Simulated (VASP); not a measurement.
# FeO in VASP: single point with PBE

Aim: the single point of FeO with PBE.

Program: VASP 6.6.1. These are calculated values, not measurements. Logs are shortened: lines on timing, memory, paths and dates and some standing lists are left out, and cuts for length are marked.

## Step 1: The cell of the first run

The cell holds a wire or tube with vacuum around it, 4 atoms: a = 11.000 Å, b = 9.300 Å, c = 3.701 Å, α = 90.00°, β = 90.00°, γ = 90.00°.

## Step 2: Single point, PBE, collinear spin, ferromagnetic start

INCAR reads:

```
SYSTEM = FeO
PREC = Accurate ; ENCUT = 640
EDIFF = 1E-6 ; ISMEAR = 0
SIGMA = 0.05 ; LREAL = .FALSE.
LASPH = .TRUE. ; NELM = 300
ALGO = All ; ISIF = 2
LWAVE = .FALSE. ; LCHARG = .TRUE.
ISPIN = 2 ; MAGMOM = 3.79 3.79 0.5 0.5
LORBIT = 11 ; LMAXMIX = 4
GGA = PE ; LVHAR = .TRUE.
NBANDS = 26 ; GGA_COMPAT = .FALSE.
ISEARCH = 1 ; KPAR = 4
```

KPOINTS reads:

```
Automatic mesh
0
G
  1 1 17
  0 0 0
```

POSCAR reads:

```
FeO
1.0
   11.0000000000      0.0000000000      0.0000000000
    0.0000000000      9.3000000000      0.0000000000
    0.0000000000      0.0000000000      3.7014586285
Fe O
2 2
Direct
    0.4122653836      0.5000000000      0.0000000000
    0.5877346164      0.5000000000      0.5000000000
    0.4013582256      0.5000000000      0.5000000000
    0.5986417744      0.5000000000      0.0000000000
```

Potentials or basis: VASP PAW PBE potentials, release 64 (Fe, O).

The run is started by

```console
> cat potpaw_PBE.64/Fe/POTCAR potpaw_PBE.64/O/POTCAR > POTCAR
> mpirun -np 4 vasp_std > vasp.out
```

OUTCAR:

```text
SYSTEM = FeO
   PREC = Accurate
   ENCUT = 640
   EDIFF = 1E-6
   ISMEAR = 0
   LREAL = .FALSE.
   LASPH = .TRUE.
   NELM = 300
   ISIF = 2
   ISPIN = 2
   LORBIT = 11
   GGA = PE

 ion  position               nearest neighbor table
   1  0.412  0.500  0.000-   3 1.85   3 1.85   4 2.05   2 2.67   2 2.67
   2  0.588  0.500  0.500-   4 1.85   4 1.85   3 2.05   1 2.67   1 2.67
   3  0.401  0.500  0.500-   1 1.85   1 1.85   2 2.05
   4  0.599  0.500  0.000-   2 1.85   2 1.85   1 2.05

  LATTYP: Found a simple orthorhombic cell.
 ALAT       =     3.7014586285
 B/A-ratio  =     2.5125230168
 C/A-ratio  =     2.9718014178

  Lattice vectors:

 A1 = (   0.0000000000,   0.0000000000,  -3.7014586285)
 A2 = (   0.0000000000,   9.3000000000,   0.0000000000)
 A3 = (  11.0000000000,   0.0000000000,   0.0000000000)

Analysis of symmetry for initial positions (statically):
=====================================================================
 Subroutine PRICEL returns:
 Original cell was already a primitive cell.

 Routine SETGRP: Setting up the symmetry group for a
 simple orthorhombic supercell.

 Subroutine GETGRP returns: Found  8 space group operations
 (whereof  4 operations were pure point group operations)
 out of a pool of  8 trial point group operations.

The static configuration has the point symmetry C_2v.
 The point group associated with its full space group is D_2h.

Analysis of symmetry for dynamics (positions and initial velocities):
=====================================================================
 Subroutine PRICEL returns:
 Original cell was already a primitive cell.

 Routine SETGRP: Setting up the symmetry group for a
 simple orthorhombic supercell.

 Subroutine GETGRP returns: Found  8 space group operations
 (whereof  4 operations were pure point group operations)
 out of a pool of  8 trial point group operations.

The dynamic configuration has the point symmetry C_2v.
 The point group associated with its full space group is D_2h.

Analysis of structural, dynamic, and magnetic symmetry:
=====================================================================
 Subroutine PRICEL returns:
 Original cell was already a primitive cell.

 Routine SETGRP: Setting up the symmetry group for a
 simple orthorhombic supercell.

 Subroutine GETGRP returns: Found  8 space group operations
 (whereof  4 operations were pure point group operations)
 out of a pool of  8 trial point group operations.

The overall configuration has the point symmetry C_2v.
 The point group associated with its full space group is D_2h.

 Subroutine INISYM returns: Found  8 space group operations
 (whereof  4 operations are pure point group operations),
 and found     1 'primitive' translations

----------------------------------------------------------------------------------------

                                     Primitive cell

  volume of cell :     378.6592

  direct lattice vectors                    reciprocal lattice vectors
    11.000000000  0.000000000  0.000000000     0.090909091  0.000000000  0.000000000
     0.000000000  9.300000000  0.000000000     0.000000000  0.107526882  0.000000000
     0.000000000  0.000000000  3.701458629     0.000000000  0.000000000  0.270163765

  length of vectors
    11.000000000  9.300000000  3.701458629     0.090909091  0.107526882  0.270163765

  position of ions in fractional coordinates (direct lattice)
     0.412265384  0.500000000  0.000000000
     0.587734616  0.500000000  0.500000000
     0.401358226  0.500000000  0.500000000
     0.598641774  0.500000000  0.000000000

  ion indices of the primitive-cell ions
   primitive index   ion index
                 1           1
                 2           2
                 3           3
                 4           4

----------------------------------------------------------------------------------------

 KPOINTS: Automatic mesh

Automatic generation of k-mesh.
 Grid dimensions read from file:
 generate k-points for:    1    1   17

 Generating k-lattice:

  Cartesian coordinates                     Fractional coordinates (reciprocal lattice)
     0.090909091  0.000000000  0.000000000     1.000000000  0.000000000  0.000000000
     0.000000000  0.107526882  0.000000000     0.000000000  1.000000000  0.000000000
     0.000000000  0.000000000  0.015891986     0.000000000  0.000000000  0.058823529

  Length of vectors
     0.090909091  0.107526882  0.015891986

  Shift w.r.t. Gamma in fractional coordinates (k-lattice)
     0.000000000  0.000000000  0.000000000

 Subroutine IBZKPT returns following result:
 ===========================================

 Found      9 irreducible k-points:

 Following reciprocal coordinates:
            Coordinates               Weight
  0.000000  0.000000  0.000000      1.000000
  0.000000  0.000000  0.058824      2.000000
  0.000000  0.000000  0.117647      2.000000
  0.000000  0.000000  0.176471      2.000000
  0.000000  0.000000  0.235294      2.000000
  0.000000  0.000000  0.294118      2.000000
  0.000000  0.000000  0.352941      2.000000
  0.000000  0.000000  0.411765      2.000000
  0.000000  0.000000  0.470588      2.000000
   k-points           NKPTS =      9   k-points in BZ     NKDIM =      9   number of bands    NBANDS=     26
   number of dos      NEDOS =    301   number of ions     NIONS =      4
   total plane-waves  NPLWV = 245760
   dimension x,y,z NGX =    96 NGY =   80 NGZ =   32
   dimension x,y,z NGXF=   192 NGYF=  160 NGZF=   64
   ions per type =               2   2
   NGX,Y,Z   is equivalent  to a cutoff of  14.51, 14.30, 14.37 a.u.
   NGXF,Y,Z  is equivalent  to a cutoff of  29.02, 28.60, 28.74 a.u.
 SYSTEM =  FeO
   PREC   = accura    normal or accurate (medium, high low for compatibility)
   ISTART =      0    job   : 0-new  1-cont  2-samecut
   ICHARG =      2    charge: 1-file 2-atom 10-const
   ISPIN  =      2    spin polarized calculation?
   LNONCOLLINEAR =      F non collinear calculations
   LSORBIT =      F    spin-orbit coupling
   LASPH  =      T    aspherical Exc in radial PAW
   ENCUT  =  640.0 eV  47.04 Ry    6.86 a.u.  22.69 19.18  7.64*2*pi/ulx,y,z
   NELM   =    300;   NELMIN=  2; NELMDL= -5     # of ELM steps
   EDIFF  = 0.1E-05   stopping-criterion for ELM
   LREAL  =      F    real-space projection
   EDIFFG = 0.1E-04   stopping-criterion for IOM
   NSW    =      0    number of steps for IOM
   IBRION =     -1    ionic relax: 0-MD 1-quasi-New 2-CG
   NFREE  =      0    steps in history (QN), initial steepest desc. (CG)
   ISIF   =      2    stress and relaxation
   ISYM   =      2    0-nonsym 1-usesym 2-fastsym
   POTIM  = 0.5000    time-step for ionic-motion
   TEBEG  =    0.0;   TEEND  =   0.0 temperature during run
   PSTRESS=    0.0 pullay stress
   NELECT =      28.0000    total number of electrons
   NUPDOWN=      -1.0000    fix difference up-down
   EMIN   =  10.00;   EMAX   =-10.00  energy-range for DOS
   EFERMI =   0.00;   METHOD = LEGACY
   ISMEAR =     0;   SIGMA  =   0.05  broadening in eV -4-tet -1-fermi 0-gaus
   EFERMI_NEDOS =   21; number of points for ismear=-14 and -15
   IALGO  =     58    algorithm
   IMIX   =      4    mixing-type and parameters
     AMIX     =   0.40;   BMIX     =  1.00
     AMIX_MAG =   1.60;   BMIX_MAG =  1.00
  volume/ion in A,a.u.               =      94.66       638.83
  Fermi-wavevector in a.u.,A,eV,Ry     =   0.687139  1.298505  6.424129  0.472160
  Thomas-Fermi vector in A             =   1.767568
   LORBIT       =     11    0 simple, 1 ext, 2 COOP (PROOUT), +10 PAW based schemes
   GGA     = PE    functional components
   LHFCALC =     F    Hartree Fock is set to
   AEXX    =    0.0000 exact exchange contribution
   IVDW    =     0    specifies the selected vdW correction
   LEPSILON=     F    determine dielectric tensor
   LRPA    =     F    only Hartree local field effects (RPA)
 spin polarized calculation
 Gauss-broadening in eV      SIGMA  =   0.05
  energy-cutoff  :      640.00
  volume of cell :      378.66
 maximum number of plane-waves:     13947
 NGX is ok and might be reduce to    90

 number of electron      27.9999998 magnetization       7.9999614

 Free energy of the ion-electron system (eV)
  ---------------------------------------------------
  ext. energy  EPLUGINS =         0.00000000
  ---------------------------------------------------
  free energy    TOTEN  =       -28.12696134 eV

  energy without entropy =      -28.11918278  energy(sigma->0) =      -28.12307206

 E-fermi :  -3.2501     XC(G=0):  -2.5179

 val. band max:       -3.2650075665   @ k =   0.0000   0.0000   0.3529
 cond. band min:      -3.2476405701   @ k =   0.0000   0.0000   0.0000
 fundamental gap:      0.0173669964
 Fermi energy:        -3.2500676363

 spin component 1

 k-point     1 :       0.0000    0.0000    0.0000
  band No.  band energies     occupation
      1     -22.4620      1.00000
      2     -22.0377      1.00000
      3      -8.4442      1.00000
      4      -8.1899      1.00000
      5      -8.0789      1.00000
      6      -7.7808      1.00000
[... 250 lines left out ...]
     25       3.4602      0.00000
     26       3.9356      0.00000
 Fermi energy:        -3.2500676363

 spin component 2

 k-point     1 :       0.0000    0.0000    0.0000
  band No.  band energies     occupation
      1     -21.8657      1.00000
      2     -21.4084      1.00000
      3      -7.7268      1.00000
      4      -7.5863      1.00000
      5      -7.0784      1.00000
      6      -6.8089      1.00000
[... 250 lines left out ...]
     25       3.7709      0.00000
     26       4.1720      0.00000

------------------------ aborting loop because EDIFF is reached ----------------------------------------

  FORCE on cell =-STRESS in cart. coord.  units (eV):
  Direction    XX          YY          ZZ          XY          YZ          ZX
  --------------------------------------------------------------------------------------
  -------------------------------------------------------------------------------------
  Total        0.0311509     -0.1188397      0.6120652      0.0000000      0.0000000      0.0000000
  in kB        0.1318054     -0.5028329      2.5897614      0.0000000      0.0000000      0.0000000
  external PRESSURE =       0.7395780 kB  Pullay stress =       0.0000000 kB

 VOLUME and BASIS-vectors are now :
 -----------------------------------------------------------------------------
  energy-cutoff  :      640.00
  volume of cell :      378.66
      direct lattice vectors                 reciprocal lattice vectors
    11.000000000  0.000000000  0.000000000     0.090909091  0.000000000  0.000000000
     0.000000000  9.300000000  0.000000000     0.000000000  0.107526882  0.000000000
     0.000000000  0.000000000  3.701458629     0.000000000  0.000000000  0.270163765

 POSITION                                       TOTAL-FORCE (eV/Angst)
 -----------------------------------------------------------------------------------
      4.53492      4.65000      0.00000        -0.018198      0.000000      0.000000
      6.46508      4.65000      1.85073         0.018198      0.000000      0.000000
      4.41494      4.65000      1.85073        -0.047319      0.000000      0.000000
      6.58506      4.65000      0.00000         0.047319      0.000000      0.000000
 -----------------------------------------------------------------------------------
    total drift:                                0.000000      0.000000      0.000000

  FREE ENERGIE OF THE ION-ELECTRON SYSTEM (eV)
  ---------------------------------------------------
  free  energy   TOTEN  =       -28.1269613391 eV

  energy  without entropy=      -28.1191827434  energy(sigma->0) =      -28.12307204

 total charge

# of ion       s       p       d       tot
------------------------------------------
    1        0.390   0.426   6.092   6.907
    2        0.390   0.426   6.092   6.907
    3        1.553   3.444   0.000   4.998
    4        1.553   3.444   0.000   4.998
--------------------------------------------------
tot          3.887   7.740  12.183  23.811

 magnetization (x)

# of ion       s       p       d       tot
------------------------------------------
    1        0.065   0.031   3.360   3.456
    2        0.065   0.031   3.360   3.456
    3        0.010   0.295   0.000   0.305
    4        0.010   0.295   0.000   0.305
--------------------------------------------------
tot          0.151   0.650   6.720   7.521
```

Run time: 6.9 min. Hardware: 4 MPI ranks of Intel Xeon Platinum 8488C (Sapphire Rapids), shared host; peak memory 0.97 GiB.

What came out:

* Free energy: -28.1270 eV
* Largest force: 0.047 eV/Å
* Band gap on the k mesh: 0.02 eV (least direct gap 0.28 eV)
* Net moment: 8.00 μB per cell
* Site moments: Fe +3.46; O +0.30 μB
* Valence electrons inside the program's atomic spheres: Fe 6.91; O 5.00

Forces in eV/Å, atoms in the order of the input:
```
Fe  -0.018  0.000  0.000
Fe   0.018  0.000  0.000
O   -0.047  0.000  0.000
O    0.047  0.000  0.000
```

Levels at points of the mesh, in eV from the valence-band top:
Spin up:
| k point | band 16 | band 17 | band 18 | band 19 | band 20 | band 21 |
| --- | --- | --- | --- | --- | --- | --- |
| (0.00, 0.00, 0.00) | -2.24 | -1.74 | -0.74 | 1.79 | 2.94 | 3.80 |
Spin down:
| k point | band 8 | band 9 | band 10 | band 11 | band 12 | band 13 |
| --- | --- | --- | --- | --- | --- | --- |
| (0.00, 0.00, 0.00) | -2.73 | -0.82 | -0.54 | 0.02 | 0.24 | 0.48 |

Caveat: the run started ferromagnetic, and an antiferromagnetic order may lie lower in energy.
